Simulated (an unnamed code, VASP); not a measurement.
One calculation of BeGa3, two programs

INCAR

```
SYSTEM = BeGa3
PREC = Accurate
ENCUT = 600
EDIFF = 1E-6
ISMEAR = 0
SIGMA = 0.1
LREAL = .False.
LASPH = .True.
NELM = 60
ALGO = Normal
ISIF = 3
LWAVE = .False.
LCHARG = .False.
GGA = PE
IBRION = 2
NSW = 90
EDIFFG = -0.04
```

The input KPOINTS:

```
regular mesh
0
Gamma
  4 4 4
  0 0 0
```

File POSCAR:

```
BeGa3
1.0
    3.8916876496      0.0000000000      0.0000000000
    0.0000000000      3.8916876496      0.0000000000
    0.0000000000      0.0000000000      3.8916876496
Be Ga
1 3
Direct
    0.0000000000      0.0000000000      0.0000000000
    0.0000000000      0.5000000000      0.5000000000
    0.5000000000      0.0000000000      0.5000000000
    0.5000000000      0.5000000000      0.0000000000
```

Input for the unnamed code:

```yaml
crystal:
  lattice:
    - [3.8916876496, 0.0, 0.0]
    - [0.0, 3.8916876496, 0.0]
    - [0.0, 0.0, 3.8916876496]
  atoms:
    - { symbol: Be, position: [0.0, 0.0, 0.0] }
    - { symbol: Ga, position: [0.0, 0.5, 0.5] }
    - { symbol: Ga, position: [0.5, 0.0, 0.5] }
    - { symbol: Ga, position: [0.5, 0.5, 0.0] }
basis:
  ecutwfc: 420
kpoints:
  mp_grid: { grid: [4, 4, 4] }
hamiltonian:
  xc: pbe
scf:
  occupations: { method: gaussian, width: 0.1 }
  lower_state_search: "off"
output:
  forces: true
  stress: true
  eigenvalues: true
relax:
  adjacent_minimum: "off"
  f_tol: 0.04
  max_steps: 70
  cell: { stress_tol: 0.4 }
```

Alike in both runs: task relaxation of cell and atoms; functional PBE; k mesh 4 × 4 × 4; occupations gaussian, width 0.1 eV; no spin polarisation.

|  | VASP | unnamed code |
| --- | --- | --- |
| version | VASP 6.6.1 | unnamed code |
| potentials or method | VASP PAW PBE potentials, release 64 (Be, Ga_d) | scalar-relativistic, plane waves, PAW |
| plane-wave cutoff (eV) | 600 | 420 |
| valence electrons in the cell | 41 | 41 |

|  | VASP | unnamed code | unnamed code less VASP |
| --- | --- | --- | --- |
| gap on the k mesh at the Fermi level, each at its own relaxed structure (eV) | none | none | - |
| relaxed volume (Å³/atom) | 16.36 | 16.24 | -0.114 |
| relaxed length of the cell vector where the two differ most in proportion (Å) | 4.029 | 4.020 | -0.0094 |

A gap of «none» marks a metal or a gap that the smearing closes.

The k mesh is coarse, so the values compare programs but aren't converged.

How long it took:

- unnamed code: 3.8 s of wall time on 1 thread of an AMD EPYC 7B13 (Zen 3), started by `dft run input.yaml --threads 1 --pin off --max-ram 2560MiB --backend cpu --events-out ev --progress --plain --runs-dir out`.

Each run was timed once on a host shared with other jobs, which can slow it. The unnamed code's time covers its whole relaxation, of 4 steps. The unnamed code was a development build.
